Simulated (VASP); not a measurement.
A run of VASP 6.6.1 is set up as follows.

File INCAR:

```
SYSTEM = TlCr2
PREC     = Accurate       ! precision mode
ENCUT    = 520            ! plane-wave cutoff, eV
EDIFF    = 1E-6           ! SCF threshold, eV
ISMEAR   = 0              ! smearing method
SIGMA    = 0.1            ! smearing width, eV
LREAL    = .FALSE.        ! projectors in reciprocal space
LASPH    = .TRUE.         ! aspherical terms in the spheres
NELM     = 100            ! most SCF steps
ALGO     = Fast           ! electronic algorithm
ISIF     = 2              ! what is computed and relaxed
LWAVE    = .FALSE.        ! write WAVECAR
LCHARG   = .FALSE.        ! write CHGCAR
GGA      = PE             ! functional
NBANDS   = 46             ! bands
```

The input KPOINTS:

```
Automatic mesh
0
G
  6 6 6
  0 0 0
```

File POSCAR:

```
TlCr2
1.0
    0.0003018423      3.5897093448      3.5894313605
    3.5907953199     -0.0001160589      3.5898396720
    3.5905272771      3.5898635907      0.0001383603
Cr Tl
4 2
Direct
    0.1250677415      0.1250020451      0.1250231995
    0.6247923585      0.1250487378      0.1250655662
    0.1250200424      0.1249828911      0.6249935130
    0.1249647259      0.6251427215      0.1249468078
    0.5000868070      0.4999133678      0.4999781973
    0.7500683247      0.7499102368      0.7499927162
```

Potentials or basis: VASP PAW PBE potentials, release 64 (Cr_pv, Tl_d).

The run is started by

```console
$ cat potpaw_PBE.64/Cr_pv/POTCAR potpaw_PBE.64/Tl_d/POTCAR > POTCAR
$ mpirun -np 1 vasp_std > vasp.out
```

(1) Estimate the band gap on the k mesh.

(2) Predict the pressure.

## Answers

(1) zero (bands 37 and 38 overlap by 1.07 eV).

(2) -0.2 GPa.

Caveat: spin-orbit coupling is left out, which moves the levels of the heavy elements; the run has no spin polarisation.

Cost: the PBE single point behind this (6 atoms in its input) took 9.6 min (wall time) on one MPI rank of Intel Xeon Platinum 8488C (Sapphire Rapids). The host was shared, so the time is rough.
